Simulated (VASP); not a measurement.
Write the native input for VASP 6.6.1 that does the following.

* Task: single point
* Functional: PBE
* Potentials or basis: VASP PAW PBE potentials, release 64 (Ga_d, As)
* Cutoff: 500 eV
* k mesh: 6 × 6 × 6
* Occupations: fermi-dirac, width 0.05 eV
* Spin: no spin polarisation
* Dipole correction: no
* Further INCAR settings: ALGO = Normal; EDIFF = 1e-06; NBANDS = 16

The structure of GaAs lies in POSCAR:

```
GaAs
1.0
    0.0000000000      2.8268500000      2.8268500000
    2.8268500000      0.0000000000      2.8268500000
    2.8268500000      2.8268500000      0.0000000000
Ga As
1 1
Direct
    0.0000000000      0.0000000000      0.0000000000
    0.2500000000      0.2500000000      0.2500000000
```

These files were run (other wordings do the same):

INCAR

```
PREC     = Accurate       # precision mode
ENCUT    = 500            # plane-wave cutoff, eV
EDIFF    = 1E-6           # SCF threshold, eV
ISMEAR   = -1             # smearing method
SIGMA    = 0.05           # smearing width, eV
LREAL    = False          # projectors in reciprocal space
LASPH    = True           # aspherical terms in the spheres
NELM     = 120            # most SCF steps
ALGO     = Normal         # electronic algorithm
ISIF     = 2              # what is computed and relaxed
LWAVE    = False          # write WAVECAR
LCHARG   = False          # write CHGCAR
GGA      = PE             # functional
NBANDS   = 16             # bands
GGA_COMPAT= False
```

KPOINTS

```
Automatic mesh
0
Gamma
  6 6 6
```

Potentials or basis: VASP PAW PBE potentials, release 64 (Ga_d, As).

Launch:

```console
$ cat potpaw_PBE.64/Ga_d/POTCAR potpaw_PBE.64/As/POTCAR > POTCAR
$ mpirun -np 1 vasp_std > vasp.out
```

It gave:

```yaml
Pressure: 3.4 GPa
Band_gap_on_the_k_mesh: 0.52 eV
```

Caveat: the cell stands under pressure; semilocal functionals underestimate gaps, and a narrow one can read as zero.

It used 17 s of CPU time on 1 thread of Intel Xeon 8481C (shared host).
